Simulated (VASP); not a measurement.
Wanted: the native input for a VASP 6.6.1 run.

```
Task                   : relaxation of cell and atoms
Functional             : PBE
Potentials or basis    : VASP PAW PBE potentials, release 64 (Cu, N)
Cutoff                 : 600 eV
k mesh                 : 5 × 5 × 5
Occupations            : fermi-dirac, width 0.05 eV
Spin                   : no spin polarisation
Target pressure        : 10 GPa
Dipole correction      : no
Further INCAR settings : ALGO = Normal; EDIFF = 1e-07; IBRION = 2; EDIFFG = -0.01; NSW = 60; ISIF = 3
```

The structure of Cu3N lies in POSCAR:

```
Cu3N
1.0
    3.8070000000      0.0000000000      0.0000000000
    0.0000000000      3.8070000000      0.0000000000
    0.0000000000      0.0000000000      3.8070000000
Cu N
3 1
Direct
    0.0000000000      0.0000000000      0.5000000000
    0.0000000000      0.5000000000      0.0000000000
    0.5000000000      0.0000000000      0.0000000000
    0.0000000000      0.0000000000      0.0000000000
```

These files were run (other wordings do the same):

INCAR

```
SYSTEM = Cu3N
PREC     = Accurate       ! precision mode
ENCUT    = 600            ! plane-wave cutoff, eV
EDIFF    = 1E-7           ! SCF threshold, eV
ISMEAR   = -1             ! smearing method
SIGMA    = 0.05           ! smearing width, eV
LREAL    = .FALSE.        ! projectors in reciprocal space
LASPH    = .TRUE.         ! aspherical terms in the spheres
NELM     = 120            ! most SCF steps
ALGO     = Normal         ! electronic algorithm
ISIF     = 3              ! what is computed and relaxed
LWAVE    = .FALSE.        ! write WAVECAR
LCHARG   = .FALSE.        ! write CHGCAR
GGA      = PE             ! functional
IBRION   = 2              ! ionic algorithm
NSW      = 60             ! ionic steps
EDIFFG   = -0.01          ! ionic threshold
PSTRESS  = 100.0        
GGA_COMPAT= .FALSE.      
NELMIN   = 4
```

KPOINTS

```
Automatic mesh
0
G
  5 5 5
  0 0 0
```

Potentials or basis: VASP PAW PBE potentials, release 64 (Cu, N).

Command:

```sh
$ cat potpaw_PBE.64/Cu/POTCAR potpaw_PBE.64/N/POTCAR > POTCAR
$ mpirun -np 1 vasp_std > vasp.out
```

Results of the run:

```yaml
Relaxed_volume: 13.07 Å³/atom
Relaxed_cell: a = 3.739 Å, b = 3.739 Å, c = 3.739 Å, α = 90.00°, β = 90.00°, γ = 90.00°
Space_group_after_relaxing_to_0.1_Å: Pm-3m (No. 221)
Energy_change_on_relaxing_the_run_minimises_the_enthalpy: +26.8 meV/atom
Ionic_steps: 3
Pressure_after_relaxing: 9.9 GPa
Band_gap_on_the_k_mesh: 1.42 eV (least direct gap 1.75 eV)
```

Caveat: the cell is relaxed towards a set pressure, so the run minimises the enthalpy, not the energy; an odd mesh through Γ misses points on the zone boundary, where band edges can lie.

It took 100 s on 1 thread of Intel Xeon 8259CL, on a shared host, peak memory 0.17 GiB.
